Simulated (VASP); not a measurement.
# ZnCdSeS (P1) in VASP: single point with PBEsol

Aim: the single point of ZnCdSeS with PBEsol.

Everything below comes from runs of VASP 6.6.1. Logs are shortened: lines on timing, memory, paths and dates and some standing lists are left out, and cuts for length are marked.

### Step 1. The cell of the first run

The typed cell holds 4 atoms: a = 3.983 Å, b = 3.983 Å, c = 5.801 Å, α = 90.00°, β = 90.00°, γ = 90.00°.

### Step 2. Single point, PBEsol, collinear spin

File INCAR:

```
  PREC = Accurate
  ENCUT = 400
  EDIFF = 1E-6
  ISMEAR = -1
  SIGMA = 0.05
  LREAL = False
  LASPH = True
  NELM = 200
  ALGO = Normal
  ISIF = 2
  LWAVE = False
  LCHARG = False
  ISPIN = 2
  MAGMOM = 1 1 1 1
  LORBIT = 11
  GGA = PS
  NBANDS = 30
  GGA_COMPAT = False
```

File KPOINTS:

```
Automatic mesh
0
Gamma
  4 4 2
```

File POSCAR:

```
ZnCdSeS
1.0
    2.8166860000      2.8166860000      0.0000000000
   -2.8166860000      2.8166860000      0.0000000000
    0.0000000000      0.0000000000      5.8006020000
Cd S Se Zn
1 1 1 1
Direct
    0.9976620000      0.0218040000      0.9671280000
    0.5031980000      0.9938600000      0.2542100000
    0.9574910000      0.5124080000      0.7555170000
    0.5350400000      0.5297290000      0.5047830000
```

Potentials or basis: VASP PAW PBE potentials, release 64 (Cd, S, Se, Zn).

On the command line:

```console
$ cat potpaw_PBE.64/Cd/POTCAR potpaw_PBE.64/S/POTCAR potpaw_PBE.64/Se/POTCAR potpaw_PBE.64/Zn/POTCAR > POTCAR
$ mpirun -np 1 vasp_std > vasp.out
```

OUTCAR:

```text
PREC = Accurate
   ENCUT = 400
   EDIFF = 1E-6
   ISMEAR = -1
   LREAL = False
   LASPH = True
   NELM = 200
   ISIF = 2
   ISPIN = 2
   LORBIT = 11
   GGA = PS

 ion  position               nearest neighbor table
   1  0.998  0.022  0.967-   3 2.31   3 2.38   2 2.58   2 2.62
   2  0.503  0.994  0.254-   4 2.36   1 2.58   4 2.59   1 2.62
   3  0.957  0.512  0.756-   4 2.23   1 2.31   1 2.38   4 2.72
   4  0.535  0.530  0.505-   3 2.23   2 2.36   2 2.59   3 2.72

  LATTYP: Found a simple tetragonal cell.
 ALAT       =     3.9833955421
 C/A-ratio  =     1.4561953335

  Lattice vectors:

 A1 = (   2.8166860000,   2.8166860000,   0.0000000000)
 A2 = (  -2.8166860000,   2.8166860000,   0.0000000000)
 A3 = (   0.0000000000,   0.0000000000,   5.8006020000)

Analysis of symmetry for initial positions (statically):
=====================================================================
 Subroutine PRICEL returns:
 Original cell was already a primitive cell.

 Routine SETGRP: Setting up the symmetry group for a
 simple tetragonal supercell.

 Subroutine GETGRP returns: Found  1 space group operations
 (whereof  1 operations were pure point group operations)
 out of a pool of 16 trial point group operations.

The static configuration has the point symmetry C_1 .

Analysis of symmetry for dynamics (positions and initial velocities):
=====================================================================
 Subroutine PRICEL returns:
 Original cell was already a primitive cell.

 Routine SETGRP: Setting up the symmetry group for a
 simple tetragonal supercell.

 Subroutine GETGRP returns: Found  1 space group operations
 (whereof  1 operations were pure point group operations)
 out of a pool of 16 trial point group operations.

The dynamic configuration has the point symmetry C_1 .

Analysis of structural, dynamic, and magnetic symmetry:
=====================================================================
 Subroutine PRICEL returns:
 Original cell was already a primitive cell.

 Routine SETGRP: Setting up the symmetry group for a
 simple tetragonal supercell.

 Subroutine GETGRP returns: Found  1 space group operations
 (whereof  1 operations were pure point group operations)
 out of a pool of 16 trial point group operations.

The overall configuration has the point symmetry C_1 .

 Subroutine INISYM returns: Found  1 space group operations
 (whereof  1 operations are pure point group operations),
 and found     1 'primitive' translations

----------------------------------------------------------------------------------------

                                     Primitive cell

  volume of cell :      92.0407

  direct lattice vectors                    reciprocal lattice vectors
     2.816686000  2.816686000  0.000000000     0.177513574  0.177513574  0.000000000
    -2.816686000  2.816686000  0.000000000    -0.177513574  0.177513574  0.000000000
     0.000000000  0.000000000  5.800602000     0.000000000  0.000000000  0.172395900

  length of vectors
     3.983395542  3.983395542  5.800602000     0.251042105  0.251042105  0.172395900

  position of ions in fractional coordinates (direct lattice)
     0.997662000  0.021804000  0.967128000
     0.503198000  0.993860000  0.254210000
     0.957491000  0.512408000  0.755517000
     0.535040000  0.529729000  0.504783000

  ion indices of the primitive-cell ions
   primitive index   ion index
                 1           1
                 2           2
                 3           3
                 4           4

----------------------------------------------------------------------------------------

 KPOINTS: Automatic mesh

Automatic generation of k-mesh.
 Grid dimensions read from file:
 generate k-points for:    4    4    2

 Generating k-lattice:

  Cartesian coordinates                     Fractional coordinates (reciprocal lattice)
     0.044378394  0.044378394  0.000000000     0.250000000  0.000000000  0.000000000
    -0.044378394  0.044378394  0.000000000     0.000000000  0.250000000  0.000000000
     0.000000000  0.000000000  0.086197950     0.000000000  0.000000000  0.500000000

  Length of vectors
     0.062760526  0.062760526  0.086197950

  Shift w.r.t. Gamma in fractional coordinates (k-lattice)
     0.000000000  0.000000000  0.000000000

 Subroutine IBZKPT returns following result:
 ===========================================

 Found     20 irreducible k-points:

 Following reciprocal coordinates:
            Coordinates               Weight
  0.000000  0.000000  0.000000      1.000000
  0.250000  0.000000  0.000000      2.000000
  0.000000  0.250000  0.000000      2.000000
  0.500000  0.000000  0.000000      1.000000
  0.000000  0.500000  0.000000      1.000000
  0.250000  0.250000  0.000000      2.000000
[... 12 lines left out ...]
 -0.250000  0.500000  0.500000      2.000000
  0.500000  0.500000  0.500000      1.000000
   k-points           NKPTS =     20   k-points in BZ     NKDIM =     20   number of bands    NBANDS=     30
   number of dos      NEDOS =    301   number of ions     NIONS =      4
   total plane-waves  NPLWV =  31360
   dimension x,y,z NGX =    28 NGY =   28 NGZ =   40
   dimension x,y,z NGXF=    56 NGYF=   56 NGZF=   80
   ions per type =               1   1   1   1
   NGX,Y,Z   is equivalent  to a cutoff of  11.69, 11.69, 11.46 a.u.
   NGXF,Y,Z  is equivalent  to a cutoff of  23.37, 23.37, 22.93 a.u.
 SYSTEM =  unknown system
   PREC   = accura    normal or accurate (medium, high low for compatibility)
   ISTART =      0    job   : 0-new  1-cont  2-samecut
   ICHARG =      2    charge: 1-file 2-atom 10-const
   ISPIN  =      2    spin polarized calculation?
   LNONCOLLINEAR =      F non collinear calculations
   LSORBIT =      F    spin-orbit coupling
   LASPH  =      T    aspherical Exc in radial PAW
   ENCUT  =  400.0 eV  29.40 Ry    5.42 a.u.   6.50  6.50  9.46*2*pi/ulx,y,z
   NELM   =    200;   NELMIN=  2; NELMDL= -5     # of ELM steps
   EDIFF  = 0.1E-05   stopping-criterion for ELM
   LREAL  =      F    real-space projection
   EDIFFG = 0.1E-04   stopping-criterion for IOM
   NSW    =      0    number of steps for IOM
   IBRION =     -1    ionic relax: 0-MD 1-quasi-New 2-CG
   NFREE  =      0    steps in history (QN), initial steepest desc. (CG)
   ISIF   =      2    stress and relaxation
   ISYM   =      2    0-nonsym 1-usesym 2-fastsym
   POTIM  = 0.5000    time-step for ionic-motion
   TEBEG  =    0.0;   TEEND  =   0.0 temperature during run
   PSTRESS=    0.0 pullay stress
   NELECT =      36.0000    total number of electrons
   NUPDOWN=      -1.0000    fix difference up-down
   EMIN   =  10.00;   EMAX   =-10.00  energy-range for DOS
   EFERMI =   0.00;   METHOD = LEGACY
   ISMEAR =    -1;   SIGMA  =   0.05  broadening in eV -4-tet -1-fermi 0-gaus
   EFERMI_NEDOS =   21; number of points for ismear=-14 and -15
   IALGO  =     38    algorithm
   IMIX   =      4    mixing-type and parameters
     AMIX     =   0.40;   BMIX     =  1.00
     AMIX_MAG =   1.60;   BMIX_MAG =  1.00
  volume/ion in A,a.u.               =      23.01       155.28
  Fermi-wavevector in a.u.,A,eV,Ry     =   1.197243  2.262461 19.502470  1.433391
  Thomas-Fermi vector in A             =   2.333163
   LORBIT       =     11    0 simple, 1 ext, 2 COOP (PROOUT), +10 PAW based schemes
   GGA     = PS    functional components
   LHFCALC =     F    Hartree Fock is set to
   AEXX    =    0.0000 exact exchange contribution
   IVDW    =     0    specifies the selected vdW correction
   LEPSILON=     F    determine dielectric tensor
   LRPA    =     F    only Hartree local field effects (RPA)
 spin polarized calculation
  energy-cutoff  :      400.00
  volume of cell :       92.04
 maximum number of plane-waves:      1699
 NGX is ok and might be reduce to    28
   NGX = 13   NGY = 13   NGZ = 19

 number of electron      36.0000006 magnetization       0.0004574

 number of electron      36.0000006 magnetization      -0.0000206

 Free energy of the ion-electron system (eV)
  ---------------------------------------------------
  ext. energy  EPLUGINS =         0.00000000
  ---------------------------------------------------
  free energy    TOTEN  =       -12.51139016 eV

  energy without entropy =      -12.51138880  energy(sigma->0) =      -12.51138948

 E-fermi :   2.3019     XC(G=0):  -9.5889

 val. band max:        1.7324096603   @ k =   0.0000   0.0000   0.0000
 cond. band min:       2.8492374641   @ k =   0.0000   0.0000   0.0000
 fundamental gap:      1.1168278038
 Fermi energy:         2.3019453748

 spin component 1

 k-point     1 :       0.0000    0.0000    0.0000
  band No.  band energies     occupation
      1     -11.9968      1.00000
      2     -10.1842      1.00000
      3      -6.8870      1.00000
      4      -6.5626      1.00000
      5      -6.3255      1.00000
      6      -6.1830      1.00000
[... 22 lines left out ...]
     29      13.3033      0.00000
     30      13.4168      0.00000

 k-point     2 :       0.2500    0.0000    0.0000
  band No.  band energies     occupation
      1     -11.8451      1.00000
      2     -10.1418      1.00000
      3      -6.8754      1.00000
      4      -6.6227      1.00000
      5      -6.2409      1.00000
      6      -6.1816      1.00000
[... 22 lines left out ...]
     29      12.8515      0.00000
     30      13.6912      0.00000

 k-point     3 :       0.0000    0.2500    0.0000
  band No.  band energies     occupation
      1     -11.8305      1.00000
      2     -10.1114      1.00000
      3      -6.7923      1.00000
      4      -6.3718      1.00000
      5      -6.3042      1.00000
      6      -6.2157      1.00000
[... 527 lines left out ...]
      6      -6.1037      1.00000
[... 22 lines left out ...]
     29      13.9840      0.00000
     30      14.1461      0.00000

 k-point    20 :       0.5000    0.5000    0.5000
  band No.  band energies     occupation
      1     -11.4188      1.00000
      2      -9.8659      1.00000
      3      -6.5076      1.00000
      4      -6.4740      1.00000
      5      -6.1590      1.00000
      6      -6.0081      1.00000
[... 22 lines left out ...]
     29      15.1404      0.00000
     30      15.4219      0.00000
 Fermi energy:         2.3019453748

 spin component 2

 k-point     1 :       0.0000    0.0000    0.0000
  band No.  band energies     occupation
      1     -11.9968      1.00000
      2     -10.1842      1.00000
      3      -6.8871      1.00000
      4      -6.5626      1.00000
      5      -6.3255      1.00000
      6      -6.1830      1.00000
[... 22 lines left out ...]
     29      13.3033      0.00000
     30      13.4168      0.00000

 k-point     2 :       0.2500    0.0000    0.0000
  band No.  band energies     occupation
      1     -11.8451      1.00000
      2     -10.1418      1.00000
      3      -6.8754      1.00000
      4      -6.6227      1.00000
      5      -6.2409      1.00000
      6      -6.1816      1.00000
[... 22 lines left out ...]
     29      12.8515      0.00000
     30      13.6912      0.00000

 k-point     3 :       0.0000    0.2500    0.0000
  band No.  band energies     occupation
      1     -11.8305      1.00000
      2     -10.1114      1.00000
      3      -6.7923      1.00000
      4      -6.3718      1.00000
      5      -6.3042      1.00000
      6      -6.2157      1.00000
[... 550 lines left out ...]
     29      13.9840      0.00000
     30      14.1460      0.00000

 k-point    20 :       0.5000    0.5000    0.5000
  band No.  band energies     occupation
      1     -11.4187      1.00000
      2      -9.8659      1.00000
      3      -6.5076      1.00000
      4      -6.4740      1.00000
      5      -6.1591      1.00000
      6      -6.0081      1.00000
[... 22 lines left out ...]
     29      15.1404      0.00000
     30      15.4221      0.00000

------------------------ aborting loop because EDIFF is reached ----------------------------------------

  FORCE on cell =-STRESS in cart. coord.  units (eV):
  Direction    XX          YY          ZZ          XY          YZ          ZX
  --------------------------------------------------------------------------------------
  -------------------------------------------------------------------------------------
  Total        4.1722046      3.7127614      2.4649750     -2.9389419      0.6282629      2.1457138
  in kB       72.6266896     64.6290381     42.9084838    -51.1589526     10.9363423     37.3510184
  external PRESSURE =      60.0547371 kB  Pullay stress =       0.0000000 kB

 VOLUME and BASIS-vectors are now :
 -----------------------------------------------------------------------------
  energy-cutoff  :      400.00
  volume of cell :       92.04
      direct lattice vectors                 reciprocal lattice vectors
     2.816686000  2.816686000  0.000000000     0.177513574  0.177513574  0.000000000
    -2.816686000  2.816686000  0.000000000    -0.177513574  0.177513574  0.000000000
     0.000000000  0.000000000  5.800602000     0.000000000  0.000000000  0.172395900

 POSITION                                       TOTAL-FORCE (eV/Angst)
 -----------------------------------------------------------------------------------
      2.74869      2.87152      5.60992         0.790225     -0.236385      3.123832
     -1.38204      4.21674      1.47457        -0.439688      0.122479      0.728165
      1.25366      4.14024      4.38245         0.600224      1.431984     -2.091630
      0.01496      2.99912      2.92805        -0.950761     -1.318078     -1.760367
 -----------------------------------------------------------------------------------
    total drift:                               -0.000792      0.001100     -0.000206

  FREE ENERGIE OF THE ION-ELECTRON SYSTEM (eV)
  ---------------------------------------------------
  free  energy   TOTEN  =       -12.5113901624 eV

  energy  without entropy=      -12.5113887960  energy(sigma->0) =      -12.51138948

 total charge

# of ion       s       p       d       tot
------------------------------------------
    1        0.487   0.433   9.559  10.478
    2        1.317   2.356   0.000   3.673
    3        1.435   2.522   0.052   4.009
    4        0.538   0.431   9.791  10.760
--------------------------------------------------
tot          3.777   5.742  19.402  28.921

 magnetization (x)

# of ion       s       p       d       tot
------------------------------------------
    1       -0.000  -0.000   0.000  -0.000
    2        0.000   0.000   0.000   0.000
    3        0.000   0.000   0.000   0.000
    4       -0.000  -0.000  -0.000  -0.000
--------------------------------------------------
tot          0.000   0.000   0.000   0.000
```

Run time: 62 s. Hardware: 1 thread of Intel Xeon Platinum 8375C at 2.90GHz (Ice Lake), shared host; peak memory 0.24 GiB.

What came out:

```
Free energy                                           : -12.5114 eV
Pressure                                              : 6.0 GPa
Largest force                                         : 3.231 eV/Å
Band gap on the k mesh                                : 1.12 eV
Net moment                                            : 0.00 μB per cell
Valence electrons inside the program's atomic spheres : Cd 10.48; S 3.67; Se 4.01; Zn 10.76
```

Forces in eV/Å, atoms in the order of the input:
```
Cd   0.790 -0.236  3.124
S   -0.440  0.122  0.728
Se   0.600  1.432 -2.092
Zn  -0.951 -1.318 -1.760
```

Stress tensor (GPa, compression positive):
```
 7.26 -5.12  3.74
-5.12  6.46  1.09
 3.74  1.09  4.29
```

Levels at points of the mesh, in eV from the valence-band top:
Spin up:
| k point | band 16 | band 17 | band 18 | band 19 | band 20 | band 21 |
| --- | --- | --- | --- | --- | --- | --- |
| (0.00, 0.00, 0.00) | -0.25 | -0.04 | 0.00 | 1.12 | 3.02 | 3.87 |
| (0.50, 0.00, 0.00) | -2.13 | -1.11 | -0.72 | 3.92 | 4.40 | 5.69 |
| (0.00, 0.50, 0.00) | -2.49 | -0.89 | -0.62 | 3.71 | 4.71 | 5.76 |
| (0.50, 0.50, 0.00) | -2.31 | -2.08 | -2.00 | 2.30 | 3.36 | 3.45 |
| (0.00, 0.00, 0.50) | -1.32 | -1.11 | -0.83 | 3.20 | 3.83 | 4.06 |
| (0.50, 0.00, 0.50) | -0.99 | -0.69 | -0.63 | 2.20 | 3.00 | 5.89 |
| (0.00, 0.50, 0.50) | -1.10 | -0.74 | -0.53 | 2.50 | 2.93 | 5.80 |
| (0.50, 0.50, 0.50) | -2.76 | -2.65 | -2.31 | 4.36 | 4.77 | 5.50 |
Spin down:
```tsv
k point	band 16	band 17	band 18	band 19	band 20	band 21
(0.00, 0.00, 0.00)	-0.25	-0.04	0.00	1.12	3.02	3.87
(0.50, 0.00, 0.00)	-2.13	-1.11	-0.72	3.92	4.40	5.69
(0.00, 0.50, 0.00)	-2.49	-0.89	-0.62	3.71	4.71	5.76
(0.50, 0.50, 0.00)	-2.31	-2.08	-2.00	2.30	3.36	3.45
(0.00, 0.00, 0.50)	-1.32	-1.11	-0.83	3.20	3.83	4.06
(0.50, 0.00, 0.50)	-0.99	-0.69	-0.63	2.20	3.00	5.89
(0.00, 0.50, 0.50)	-1.10	-0.74	-0.53	2.50	2.93	5.80
(0.50, 0.50, 0.50)	-2.76	-2.65	-2.31	4.36	4.77	5.50
```

Caveat: the k points lie up to 0.54 Å⁻¹ apart; the PAW data sets were made with another functional, which shifts forces and pressure a little.
